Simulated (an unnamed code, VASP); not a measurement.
# Nb5O in VASP and in the unnamed code

The input INCAR:

```
SYSTEM = Nb5O
ALGO = Normal
EDIFF = 1E-6
EDIFFG = -0.01
ENCUT = 600
GGA = PE
IBRION = 2
ISIF = 3
ISMEAR = 0
LASPH = .True.
LCHARG = .False.
LREAL = .False.
LWAVE = .False.
NELM = 80
NSW = 100
PREC = Accurate
SIGMA = 0.1
```

File KPOINTS:

```
k-points
0
Gamma
  12 12 8
  0 0 0
```

POSCAR

```
Nb5O
1.0
    4.6938005470      0.0000000000      0.0000000000
   -2.3469002735      4.0649505140      0.0000000000
    0.0000000000      0.0000000000      5.3209974161
Nb O
5 1
Direct
    0.3333333333      0.6666666667      0.2425689750
    0.6666666667      0.3333333333      0.2425689750
    0.6666666667      0.3333333333      0.7574310250
    0.3333333333      0.6666666667      0.7574310250
    0.0000000000      0.0000000000      0.0000000000
    0.0000000000      0.0000000000      0.5000000000
```

Input for the unnamed code:

```yaml
crystal:
  lattice:
    - [4.693800547, 0.0, 0.0]
    - [-2.3469002735, 4.064950514, 0.0]
    - [0.0, 0.0, 5.3209974161]
  atoms:
    - { symbol: Nb, position: [0.3333333333, 0.6666666667, 0.242568975] }
    - { symbol: Nb, position: [0.6666666667, 0.3333333333, 0.242568975] }
    - { symbol: Nb, position: [0.6666666667, 0.3333333333, 0.757431025] }
    - { symbol: Nb, position: [0.3333333333, 0.6666666667, 0.757431025] }
    - { symbol: Nb, position: [0.0, 0.0, 0.0] }
    - { symbol: O, position: [0.0, 0.0, 0.5] }
basis:
  ecutwfc: 420
kpoints:
  mp_grid: { grid: [12, 12, 8] }
hamiltonian:
  xc: pbe
scf:
  occupations: { method: gaussian, width: 0.1 }
output:
  forces: true
  stress: true
  eigenvalues: true
  write_density: true
  write_potential: true
  elf: true
  volumetric_format: npy
relax:
  adjacent_minimum: "off"
  f_tol: 0.01
  max_steps: 80
  cell: { stress_tol: 0.05 }
```

Alike in both runs: task relaxation of cell and atoms; functional PBE; k mesh 12 × 12 × 8; occupations gaussian, width 0.1 eV; no spin polarisation.

|  | VASP | unnamed code |
| --- | --- | --- |
| version | VASP 6.6.1 | unnamed code |
| potentials or method | VASP PAW PBE potentials, release 64 (Nb_sv, O) | scalar-relativistic, plane waves, PAW |
| plane-wave cutoff (eV) | 600 | 420 |
| valence electrons in the cell | 71 | 71 |

VASP gave:

```
gap on the k mesh at the Fermi level, each at its own relaxed structure (eV)  : none
relaxed volume (Å³/atom)                                                      : 16.90
relaxed length of the cell vector where the two differ most in proportion (Å) : 4.695
```

Q: Estimate the unnamed code's values.

A: gap on the k mesh at the Fermi level, each at its own relaxed structure (eV): none; relaxed volume (Å³/atom): 16.92; relaxed length of the cell vector where the two differ most in proportion (Å): 4.698.

A gap of «none» marks a metal or a gap that the smearing closes.

Run times:

- unnamed code: 138 s of wall time on 1 thread of an Arm Neoverse V1, started by `dft run input.yaml --threads 1 --pin off --max-ram 2560MiB --backend cpu --events-out ev --progress --plain --runs-dir out`.

Each time is that of a single run on a host shared with other jobs, which can slow it. The unnamed code's time covers its whole relaxation, of 5 steps. The unnamed code was a development build.
